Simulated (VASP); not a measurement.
Wanted: the native input for a VASP 6.6.1 run.

```
Task                   : single point
Functional             : LDA
Potentials or basis    : VASP PAW LDA potentials, release 64 (Al, Ti_sv, H)
Cutoff                 : 520 eV
k mesh                 : 6 × 6 × 1
Occupations            : gaussian, width 0.1 eV
Spin                   : no spin polarisation
Dipole correction      : yes
Further INCAR settings : ALGO = Normal; EDIFF = 1e-06; NBANDS = 33
```

The structure of TiAl3H lies in POSCAR:

```
TiAl3H
1.0
    5.0133158832      0.0000000000      0.0000000000
    2.1650041019      4.5217356605      0.0000000000
    0.0000000000      0.0000000000     22.0677223531
Al Ti H
6 2 2
Direct
    0.5000000000      0.0000000000      0.1812602105
    0.0000000000      0.5000000000      0.1812602105
    0.0000000000      0.0000000000      0.2418017965
    0.0000000000      0.5000000000      0.3061179612
    0.5000000000      0.0000000000      0.3061179612
    0.5000000000      0.5000000000      0.3655892631
    0.5000000000      0.5000000000      0.2418017965
    0.0000000000      0.0000000000      0.3624433202
    0.0000000000     -0.0648273533      0.4294834873
    0.0000000000      0.0648273533      0.4294834873
```

These files were run (other wordings do the same):

INCAR

```
SYSTEM = TiAl3H
  PREC = Accurate
  ENCUT = 520
  EDIFF = 1E-6
  ISMEAR = 0
  SIGMA = 0.1
  LREAL = .FALSE.
  LASPH = .TRUE.
  NELM = 100
  ALGO = Normal
  ISIF = 2
  LWAVE = .FALSE.
  LCHARG = .FALSE.
  LDIPOL = .TRUE.
  IDIPOL = 3
  DIPOL = 0.5 0.5 0.305
  GGA = CA
  NBANDS = 33
```

KPOINTS

```
regular mesh
0
G
  6 6 1
  0 0 0
```

Potentials or basis: VASP PAW LDA potentials, release 64 (Al, Ti_sv, H).

Launch:

```console
$ cat potpaw_LDA.64/Al/POTCAR potpaw_LDA.64/Ti_sv/POTCAR potpaw_LDA.64/H/POTCAR > POTCAR
$ mpirun -np 1 vasp_std > vasp.out
```

It gave:

```yaml
Largest_force: 8.438 eV/Å
Band_gap_on_the_k_mesh: zero (bands 22 and 23 overlap by 0.23 eV)
```

Run time: 7 min on 1 thread of Intel(R) Xeon(R) 6975P-C (Granite Rapids), on a shared host, peak memory 0.6 GiB.
